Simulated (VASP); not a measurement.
A run of VASP 6.6.1 is set up as follows.

Contents of INCAR:

```
ALGO = Normal
EDIFF = 1E-8
ENCUT = 520
GGA = PE
IBRION = 8
ISIF = 2
ISMEAR = -1
LASPH = T
LCHARG = F
LREAL = F
LWAVE = F
NELM = 60
NSW = 1
PREC = Accurate
SIGMA = 0.15
```

Contents of KPOINTS:

```
k-points
0
Gamma
  12 12 12
```

The input POSCAR:

```
Sn
1.0
    0.0000000000      3.3294686076      3.3294686076
    3.3294686076      0.0000000000      3.3294686076
    3.3294686076      3.3294686076      0.0000000000
Sn
2
Direct
    0.5000000000      0.5000000000      0.5000000000
    0.7500000000      0.7500000000      0.7500000000
```

Potentials or basis: VASP PAW PBE potentials, release 64 (Sn_d).

The run is started by

```sh
$ cat potpaw_PBE.64/Sn_d/POTCAR > POTCAR
$ mpirun -np 1 vasp_std > vasp.out
```

Estimate the highest phonon frequency at Γ.

173 cm⁻¹.

Phonon frequencies in cm⁻¹ (negative: imaginary):
```csv
q point,frequencies
"(0.000, 0.000, 0.000)",0 0 0 173 173 173
```

Cost: the PBE phonon run behind this took 17 min (wall time) on one MPI rank of Intel Xeon 8259CL. The host was shared, so the time is rough.
